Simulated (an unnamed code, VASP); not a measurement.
**Ni in VASP and in the unnamed code**

```
Ni
1.0
     0.00000    1.71044    1.71044
     1.71044    0.00000    1.71044
     1.71044    1.71044    0.00000
Ni
1
Direct
  0.00000 0.00000 0.00000
```

Alike in both runs: task single point; functional LDA; k mesh 16 × 16 × 16; no spin polarisation.

|  | VASP | unnamed code |
| --- | --- | --- |
| version | VASP 6.6.1 | unnamed code |
| potentials or method | VASP PAW LDA potentials, release 64 (Ni), cutoff 600 eV | plane waves (420 eV) with PAW, scalar-relativistic |
| occupations | methfessel-paxton of order 1, width 0.1 eV | cold, width 0.1 eV |
| valence electrons in the cell | 10 | 18 |

VASP gave:

| Quantity | Value |
| --- | --- |
| pressure (GPa) | -0.8 |

Question: Estimate the unnamed code's values.

Answer: Pressure (GPa): -0.7.

LDA's correlation is that of Perdew and Zunger in VASP and of Perdew and Wang (1992) in the unnamed code. VASP's potentials hold 10 valence electrons a cell and the unnamed code's 18, so a difference there can come from the potentials and not from the codes.

Time and hardware:

- unnamed code: 0.99 s of wall time on 2 threads of an Arm Neoverse V1, started by `dft run input.yaml --threads 2 --pin off --max-ram 5120MiB --backend cpu --events-out ev --progress --plain --runs-dir out`.

Each run was timed once on a host shared with other jobs, which can slow it. A time includes anything else that the run computed. The unnamed code was a development build.
